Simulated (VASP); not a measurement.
Input of a VASP 6.6.1 run:

INCAR

```
SYSTEM = CdTe
  PREC = Accurate
  ENCUT = 400
  EDIFF = 1E-6
  ISMEAR = 0
  SIGMA = 0.02
  LREAL = .False.
  LASPH = .True.
  NELM = 120
  ALGO = Normal
  ISIF = 2
  LWAVE = .False.
  LCHARG = .False.
  LDIPOL = .True.
  IDIPOL = 3
  DIPOL = 0.5 0.5 0.500
  GGA = PE
  IVDW = 12
  NBANDS = 16
  GGA_COMPAT = .False.
  NELMDL = -8
```

The input KPOINTS:

```
regular mesh
0
Gamma
  9 9 1
  0 0 0
```

POSCAR

```
CdTe
1.0
    4.5990000000      0.0000000000      0.0000000000
   -2.2995000000      3.9828508320      0.0000000000
    0.0000000000      0.0000000000     28.0000000000
Cd Te
1 1
Direct
    0.3333333333      0.6666666667      0.5153035714
    0.6666666667      0.3333333333      0.4846964286
```

Potentials or basis: VASP PAW PBE potentials, release 64 (Cd, Te).

Command:

```console
$ cat potpaw_PBE.64/Cd/POTCAR potpaw_PBE.64/Te/POTCAR > POTCAR
$ mpirun -np 1 vasp_std > vasp.out
```

Question: Estimate the dispersion energy per atom.

Answer: -0.157 eV.

Question: Predict the largest force.

Answer: 0.384 eV/Å.

Question: Predict the band gap on the k mesh.

Answer: 1.47 eV.

Forces in eV/Å, atoms in the order of the input:
```
Cd   0.000  0.000 -0.384
Te   0.000  0.000  0.384
```

Caveat: spin-orbit coupling is left out, which moves the levels of the heavy elements.

The PBE+D3(BJ) single point behind this (2 atoms in its input) took 2.4 min on one MPI rank of Intel Xeon 8481C. The host was shared with other jobs, which can slow a run.
